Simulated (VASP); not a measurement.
VO2:

```
V O
1.0
     4.41519    0.00000    0.00000
     0.00000    4.41519    0.00000
     0.00000    0.00000    2.98230
V O
2 4
Direct
  0.50000 0.50000 0.50000
  0.00000 0.00000 0.00000
  0.20036 0.79964 0.50000
  0.79964 0.20036 0.50000
  0.70036 0.70036 0.00000
  0.29964 0.29964 0.00000
```

Base run:

| Property | Result |
| --- | --- |
| Program | VASP 6.6.1 |
| Functional | SVWN5 |
| Potentials or basis | VASP PAW PBE potentials, release 64 (V_sv, O) |
| Cutoff | 600 eV |
| k mesh | 6 × 6 × 9 |
| Occupations | fermi-dirac, width 0.05 eV |
| Spin | collinear spin, ferromagnetic start |
| Starting moments | [2.0, 2.0, 0.0, 0.0, 0.0, 0.0] μB |

Its results: band gap on the k mesh zero (filled and empty bands overlap); pressure -9.4 GPa; net moment 2.00 μB per cell; site moments V +1.00; O -0.03 μB; largest force 0.300 eV/Å.

**Question.** After a change of settings the same cell gave: band gap on the k mesh zero (filled and empty bands overlap); pressure 6.1 GPa; net moment 2.00 μB per cell; site moments V +1.06; O -0.06 μB; largest force 0.221 eV/Å. Which change was it?
A. functional from SVWN5 to PBEsol; dispersion from none to D3(BJ)
B. functional from SVWN5 to BLYP
C. functional from SVWN5 to PBE

**Answer.** C.

PBE binds less tightly than SVWN5, so the same cell stands under more pressure.

Caveats: semilocal functionals often make such compounds metallic where correlation or magnetic order opens a gap, which also shifts bond lengths; the stress differs along the axes, from -24 to -2 GPa (at least some runs); the PAW data sets were made with another functional, which shifts forces and pressure a little (at least some runs); the stress differs along the axes, from -7 to 13 GPa (at least some runs).

Wall-clock times with 6 atoms in the input: SVWN5 single point, 1.9 min; PBE single point, 2.8 min; PBEsol+D3(BJ) single point, 3.5 min; BLYP single point, 6.5 min. They ran on one MPI rank of various AMD EPYC and Intel Xeon processors. Launch command: `mpirun -np 1 vasp_std > vasp.out`. The times give a sense of scale, and aren't a controlled comparison. The hosts were shared, so the times are rough.
